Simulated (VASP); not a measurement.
Set up this calculation in VASP 6.6.1, as the native input.

```
Task                   : single point
Functional             : PBE
Potentials or basis    : VASP PAW PBE potentials, release 64 (Ho, Hg, Br)
Cutoff                 : 690 eV
k mesh                 : 8 × 8 × 8
Occupations            : gaussian, width 0.1 eV
Spin                   : no spin polarisation
Dipole correction      : no
Second try             : not_converged
Further INCAR settings : ALGO = All; EDIFF = 1e-06; NBANDS = 40
```

The structure of HoHgBr4 lies in POSCAR:

```
HoHgBr4
1.0
    0.0000000000      4.4383305958      4.4383305958
    4.4383305958      0.0000000000      4.4383305958
    4.4383305958      4.4383305958      0.0000000000
Ho Hg Br
1 1 4
Direct
    0.0000000000      0.0000000000      0.0000000000
    0.7500000000      0.7500000000      0.7500000000
    0.8768297965      0.3743900678      0.3743900678
    0.3743900678      0.3743900678      0.3743900678
    0.3743900678      0.8768297965      0.3743900678
    0.3743900678      0.3743900678      0.8768297965
```

The cell was generated, and may not be a known phase.

The input as run:

INCAR

```
PREC = Accurate
ENCUT = 690
EDIFF = 1E-6
ISMEAR = 0
SIGMA = 0.1
LREAL = F
LASPH = T
NELM = 300
ALGO = All
ISIF = 2
LWAVE = F
LCHARG = F
GGA = PE
NBANDS = 40
GGA_COMPAT = F
LMAXMIX = 6
ISEARCH = 1
KPAR = 4
```

KPOINTS

```
Automatic mesh
0
Gamma
  8 8 8
```

Potentials or basis: VASP PAW PBE potentials, release 64 (Ho, Hg, Br).

The run is started by

```bash
$ cat potpaw_PBE.64/Ho/POTCAR potpaw_PBE.64/Hg/POTCAR potpaw_PBE.64/Br/POTCAR > POTCAR
$ mpirun -np 4 vasp_std > vasp.out
```

Results of the run:

| Property | Result |
| --- | --- |
| Pressure | 1.6 GPa |
| Largest force | 0.064 eV/Å |
| Band gap on the k mesh | zero (an odd number of electrons rules out a gap without spin polarisation) |

Caveat: spin-orbit coupling is left out, which moves the levels of the heavy elements; an odd number of electrons without spin polarisation forces a metal; a magnetic or distorted state may lie lower; the run has no spin polarisation; semilocal functionals describe open f shells poorly, which spoils levels, moments and volumes.

Wall time 7.8 min on 4 MPI ranks on Intel(R) Xeon(R) 6975P-C (Granite Rapids), on a shared host, peak memory 0.88 GiB a rank.
